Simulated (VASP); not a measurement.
# Al2O3 (R-3c) in VASP: single point with HSE06

Aim: the single point of Al2O3 with HSE06.

Everything below comes from runs of VASP 6.6.1. Logs are shortened: lines on timing, memory, paths and dates and some standing lists are left out, and cuts for length are marked.

### Step 1. The cell of the first run

The structure is trigonal, space group R-3c (No. 167). The conventional cell has a = 4.901 Å, b = 4.901 Å, c = 12.817 Å, α = 90.00°, β = 90.00°, γ = 120.00°. Within 2.5 Å of Al (site symmetry 3) lie 6 O at 1.89 to 2.00 Å. Within 2.8 Å of O (site symmetry 2) lie 4 Al at 1.89 to 2.00 Å and 8 O at 2.59 to 2.74 Å.

### Step 2. Single point, HSE06 (epitaxial xy strain +3.0%)

The input, POSCAR:

```
Al2O3
1.0
    2.4507422554      1.4149367009      4.2724352151
   -2.4507422554      1.4149367009      4.2724352151
    0.0000000000     -2.8298734017      4.2724352151
Al O
4 6
Direct
    0.8533579846      0.8533579846      0.8533579846
    0.3533579846      0.3533579846      0.3533579846
    0.1466420154      0.1466420154      0.1466420154
    0.6466420154      0.6466420154      0.6466420154
    0.4453317022      0.0546682978      0.7500000000
    0.0546682978      0.7500000000      0.4453317022
    0.5546682978      0.9453317022      0.2500000000
    0.2500000000      0.5546682978      0.9453317022
    0.9453317022      0.2500000000      0.5546682978
    0.7500000000      0.4453317022      0.0546682978
```

The input, INCAR.step1:

```
ALGO = Normal ; EDIFF = 1E-5
ENCUT = 520 ; GGA = PE
ISIF = 2 ; ISMEAR = 0
KPAR = 2 ; LASPH = True
LCHARG = False ; LREAL = False
LWAVE = True ; NBANDS = 35
NELM = 100 ; PREC = Accurate
SIGMA = 0.01
```

The input, INCAR.step2:

```
ALGO = Normal ; EDIFF = 1E-6
ENCUT = 520 ; GGA = PE
HFSCREEN = 0.2079 ; ISIF = 2
ISMEAR = 0 ; ISTART = 1
KPAR = 2 ; LASPH = True
LCHARG = False ; LHFCALC = True
LREAL = False ; LWAVE = False
NBANDS = 35 ; NELM = 100
PREC = Accurate ; PRECFOCK = Fast
SIGMA = 0.01
```

The input, KPOINTS:

```
k-points
0
Gamma
  4 4 4
```

Potentials or basis: VASP PAW PBE potentials, release 64 (Al, O).

Started as:

```console
cat potpaw_PBE.64/Al/POTCAR potpaw_PBE.64/O/POTCAR > POTCAR
cp INCAR.step1 INCAR
mpirun -np 2 vasp_std > vasp.out
cp INCAR.step2 INCAR
mpirun -np 2 vasp_std > vasp.out
```

OUTCAR:

```text
EDIFF = 1E-6
   ENCUT = 520
   GGA = PE
   HFSCREEN = 0.2079
   ISIF = 2
   ISMEAR = 0
   ISTART = 1
   LASPH = True
   LHFCALC = True
   LREAL = False
   NELM = 100
   PREC = Accurate
   PRECFOCK = Fast

 ion  position               nearest neighbor table
   1  0.853  0.853  0.853-   7 1.89   8 1.89   9 1.89   6 2.00   5 2.00  10 2.00   4 2.65   3 2.88
                             3 2.88   3 2.88   4 3.26   4 3.26   4 3.26
   2  0.353  0.353  0.353-   5 1.89   6 1.89  10 1.89   8 2.00   7 2.00   9 2.00   3 2.65   4 2.88
                             4 2.88   4 2.88   3 3.26   3 3.26   3 3.26
   3  0.147  0.147  0.147-   5 1.89  10 1.89   6 1.89   9 2.00   7 2.00   8 2.00   2 2.65   1 2.88
                             1 2.88   1 2.88   2 3.26   2 3.26   2 3.26
   4  0.647  0.647  0.647-   7 1.89   9 1.89   8 1.89  10 2.00   5 2.00   6 2.00   1 2.65   2 2.88
                             2 2.88   2 2.88   1 3.26   1 3.26   1 3.26
   5  0.445  0.055  0.750-   2 1.89   3 1.89   1 2.00   4 2.00
   6  0.055  0.750  0.445-   2 1.89   3 1.89   1 2.00   4 2.00
   7  0.555  0.945  0.250-   1 1.89   4 1.89   3 2.00   2 2.00
   8  0.250  0.555  0.945-   1 1.89   4 1.89   2 2.00   3 2.00
   9  0.945  0.250  0.555-   4 1.89   1 1.89   3 2.00   2 2.00
  10  0.750  0.445  0.055-   3 1.89   2 1.89   4 2.00   1 2.00

  LATTYP: Found a trigonal (rhomboedric) cell.
 ALAT       =     5.1246352199
 COS(alpha) =     0.5425966306

  Lattice vectors:

 A1 = (   2.4507422554,   1.4149367009,   4.2724352151)
 A2 = (  -2.4507422554,   1.4149367009,   4.2724352151)
 A3 = (   0.0000000000,  -2.8298734017,   4.2724352151)

Analysis of symmetry for initial positions (statically):
=====================================================================
 Subroutine PRICEL returns:
 Original cell was already a primitive cell.

 Routine SETGRP: Setting up the symmetry group for a
 trigonal (rhombohedral) supercell.

 Subroutine GETGRP returns: Found 12 space group operations
 (whereof  6 operations were pure point group operations)
 out of a pool of 12 trial point group operations.

The static configuration has the point symmetry S_6 .
 The point group associated with its full space group is D_3d.

Analysis of symmetry for dynamics (positions and initial velocities):
=====================================================================
 Subroutine PRICEL returns:
 Original cell was already a primitive cell.

 Routine SETGRP: Setting up the symmetry group for a
 trigonal (rhombohedral) supercell.

[... 127 lines left out ...]
   IMIX   =      1    mixing-type and parameters
     AMIX     =   0.40;   BMIX     =  1.00
     AMIX_MAG =   1.60;   BMIX_MAG =  1.00
  volume/ion in A,a.u.               =       8.89        59.99
  Fermi-wavevector in a.u.,A,eV,Ry     =   1.333117  2.519225 24.180270  1.777200
  Thomas-Fermi vector in A             =   2.461999
   LORBIT       =      0    0 simple, 1 ext, 2 COOP (PROOUT), +10 PAW based schemes
   GGA     = PE    functional components
   LHFCALC =     T    Hartree Fock is set to
   PRECFOCK=fast      Normal, Fast or Accurate (Low or Medium for compatibility)
   ENCUT4O =  -1.0   cutoff for four orbital integrals eV
   NKREDX  =     1    reduce k-point grid by
   NKREDY  =     1    reduce k-point grid by
   NKREDZ  =     1    reduce k-point grid by
   AEXX    =    0.2500 exact exchange contribution
   HFSCREEN=    0.2079 screening length (either q_TF or 0.3 A-1)
   HFSCREENC=   0.2079 screening length for correlation (either q_TF or 0.3 A-1)
   ENCUTFOCK=  -1.0 apply spherical cutoff to Coloumb kernel
   IVDW    =     0    specifies the selected vdW correction
   LEPSILON=     F    determine dielectric tensor
   LRPA    =     F    only Hartree local field effects (RPA)
 non-spin polarized calculation
 Gauss-broadening in eV      SIGMA  =   0.01
  energy-cutoff  :      520.00
  volume of cell :       88.89
 maximum number of plane-waves:      2410
 NGX is ok and might be reduce to    40

 number of electron      47.9999996 magnetization

 Free energy of the ion-electron system (eV)
  ---------------------------------------------------
  ext. energy  EPLUGINS =         0.00000000
  ---------------------------------------------------
  free energy    TOTEN  =       -89.97911162 eV

  energy without entropy =      -89.97911162  energy(sigma->0) =      -89.97911162

 E-fermi :   4.7293     XC(G=0):  -9.4099

 val. band max:        4.6278970822   @ k =   0.0000   0.0000   0.0000
 cond. band min:      11.7369462677   @ k =   0.0000   0.0000   0.0000
 fundamental gap:      7.1090491855
 Fermi energy:         4.7293145180

 k-point     1 :       0.0000    0.0000    0.0000
  band No.  band energies     occupation
      1     -16.1411      2.00000
      2     -13.6872      2.00000
      3     -13.6392      2.00000
      4     -13.6392      2.00000
      5     -13.2841      2.00000
      6     -13.2841      2.00000
[... 483 lines left out ...]
     34      18.9446      0.00000
     35      20.9125      0.00000

------------------------ aborting loop because EDIFF is reached ----------------------------------------

  FORCE on cell =-STRESS in cart. coord.  units (eV):
  Direction    XX          YY          ZZ          XY          YZ          ZX
  --------------------------------------------------------------------------------------
  -------------------------------------------------------------------------------------
  Total       -9.5569253     -9.5569253     -0.4888996      0.0000000     -0.0000000     -0.0000000
  in kB     -172.2532351   -172.2532351     -8.8118855      0.0000000     -0.0000000     -0.0000000
  external PRESSURE =    -117.7727852 kB  Pullay stress =       0.0000000 kB

 VOLUME and BASIS-vectors are now :
 -----------------------------------------------------------------------------
  energy-cutoff  :      520.00
  volume of cell :       88.89
      direct lattice vectors                 reciprocal lattice vectors
     2.450742255  1.414936701  4.272435215     0.204019823  0.117790899  0.078019517
    -2.450742255  1.414936701  4.272435215    -0.204019823  0.117790899  0.078019517
     0.000000000 -2.829873402  4.272435215     0.000000000 -0.235581799  0.078019517

 POSITION                                       TOTAL-FORCE (eV/Angst)
 -----------------------------------------------------------------------------------
      0.00000      0.00000     10.93775        -0.000000     -0.000000     -0.002207
      0.00000      0.00000      4.52910        -0.000000     -0.000000     -0.002207
      0.00000      0.00000      1.87956        -0.000000      0.000000      0.002207
      0.00000      0.00000      8.28821        -0.000000      0.000000      0.002207
      0.95742     -1.41494      5.34054         0.010505      0.000000      0.000000
     -1.70408     -0.12168      5.34054        -0.005252     -0.009098      0.000000
     -0.95742      1.41494      7.47676        -0.010505      0.000000     -0.000000
     -0.74666     -1.53661      7.47676         0.005252     -0.009098      0.000000
      1.70408      0.12168      7.47676         0.005252      0.009098      0.000000
      0.74666      1.53661      5.34054        -0.005252      0.009098      0.000000
 -----------------------------------------------------------------------------------
    total drift:                                0.000000      0.000000      0.000000

  FREE ENERGIE OF THE ION-ELECTRON SYSTEM (eV)
  ---------------------------------------------------
  free  energy   TOTEN  =       -89.9791116225 eV

  energy  without entropy=      -89.9791116225  energy(sigma->0) =      -89.97911162
```

Wall time 52 min (2 MPI ranks of Intel Xeon Platinum 8259CL at 2.50GHz (Skylake/Cascade Lake), shared host); peak memory 0.35 GiB.

What came out:

```
Free energy            : -89.9791 eV
Pressure               : -11.8 GPa
Largest force          : 0.011 eV/Å
Band gap on the k mesh : 7.11 eV
```

Forces in eV/Å, atoms in the order of the input:
```
Al   0.000  0.000 -0.002
Al   0.000  0.000 -0.002
Al   0.000  0.000  0.002
Al   0.000  0.000  0.002
O    0.011  0.000  0.000
O   -0.005 -0.009  0.000
O   -0.011  0.000  0.000
O    0.005 -0.009  0.000
O    0.005  0.009  0.000
O   -0.005  0.009  0.000
```

Stress tensor (GPa, compression positive):
```
-17.23   0.00   0.00
  0.00 -17.23   0.00
  0.00   0.00  -0.88
```

Levels at points of the mesh, in eV from the valence-band top:
| k point | band 22 | band 23 | band 24 | band 25 | band 26 | band 27 |
| --- | --- | --- | --- | --- | --- | --- |
| (0.00, 0.00, 0.00) | -0.39 | -0.39 | 0.00 | 7.11 | 10.09 | 12.06 |
| (0.50, 0.00, 0.00) | -1.14 | -0.44 | -0.44 | 10.50 | 10.50 | 11.00 |
| (0.50, 0.50, 0.00) | -1.21 | -0.83 | -0.43 | 10.63 | 10.95 | 11.06 |
| (0.50, 0.50, 0.50) | -0.75 | -0.75 | -0.75 | 9.65 | 9.65 | 12.42 |

Caveat: the cell differs from its parent crystal (epitaxial xy strain +3.0%); the stress differs along the axes, from -17 to -1 GPa; the PAW data sets were made with another functional, which shifts forces and pressure a little.
